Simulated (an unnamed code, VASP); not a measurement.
## One calculation of BN, two programs

Contents of INCAR:

```
SYSTEM = BN
PREC     = Accurate       ! precision mode
ENCUT    = 520            ! plane-wave cutoff, eV
EDIFF    = 1E-7           ! SCF threshold, eV
ISMEAR   = 0              ! smearing method
SIGMA    = 0.05           ! smearing width, eV
LREAL    = .False.        ! projectors in reciprocal space
LASPH    = .True.         ! aspherical terms in the spheres
NELM     = 100            ! most SCF steps
ALGO     = Normal         ! electronic algorithm
ISIF     = 2              ! what is computed and relaxed
LWAVE    = .False.        ! write WAVECAR
LCHARG   = .False.        ! write CHGCAR
GGA      = CA             ! functional
NBANDS   = 16             ! bands
```

The input KPOINTS:

```
regular mesh
0
Gamma
  12 12 4
  0 0 0
```

The input POSCAR:

```
BN
1.0
    2.5080602132      0.0000000000      0.0000000000
   -1.2540301066      2.1720438588      0.0000000000
    0.0000000000      0.0000000000      6.5467160074
B N
2 2
Direct
    0.3333333333      0.6666666667      0.2500000000
    0.6666666667      0.3333333333      0.7500000000
    0.3333333333      0.6666666667      0.7500000000
    0.6666666667      0.3333333333      0.2500000000
```

Input for the unnamed code:

```yaml
crystal:
  lattice:
    - [2.5080602132, 0.0, 0.0]
    - [-1.2540301066, 2.1720438588, 0.0]
    - [0.0, 0.0, 6.5467160074]
  atoms:
    - { symbol: B, position: [0.3333333333, 0.6666666667, 0.25] }
    - { symbol: B, position: [0.6666666667, 0.3333333333, 0.75] }
    - { symbol: "N", position: [0.3333333333, 0.6666666667, 0.75] }
    - { symbol: "N", position: [0.6666666667, 0.3333333333, 0.25] }
basis:
  ecutwfc: 520.0
kpoints:
  mp_grid: { grid: [12, 12, 4] }
hamiltonian:
  xc: lda
  pseudopotentials: { kind: paw, paw: { folder: soft_1 } }
scf:
  occupations: { method: gaussian, width: 0.05 }
output:
  forces: true
  stress: true
  eigenvalues: true
```

Alike in both runs: task single point; functional LDA; k mesh 12 × 12 × 4; occupations gaussian, width 0.05 eV; no spin polarisation.

```csv
,VASP,unnamed code
version,VASP 6.6.1,unnamed code
potentials or method,"VASP PAW LDA potentials, release 64 (B, N), cutoff 520 eV","scalar-relativistic, plane waves, PAW"
valence electrons in the cell,16,16
```

```tsv
	VASP	unnamed code	unnamed code less VASP
gap on the k mesh at the Fermi level (eV)	4.03	4.04	+0.012
least direct gap on the mesh (eV)	4.44	4.45	+0.011
pressure (GPa)	-5.2	-5.8	-0.60
traceless stress, the component that is largest in VASP (GPa)	4.81	5.57	+0.762
```

LDA's correlation is that of Perdew and Zunger in VASP and of Perdew and Wang (1992) in the unnamed code.

Run times:

- unnamed code: 1.2 s of wall time on 1 thread of an Intel Xeon 6975P-C (Granite Rapids), started by `dft run input.yaml --threads 1 --pin off --max-ram 2048MiB --backend cpu --events-out ev --progress --plain --runs-dir out`.

Each time is that of a single run on a shared host, so it is rough. A run may also have computed things that aren't shown. The unnamed code was a development build. These times show the scale of the cost.
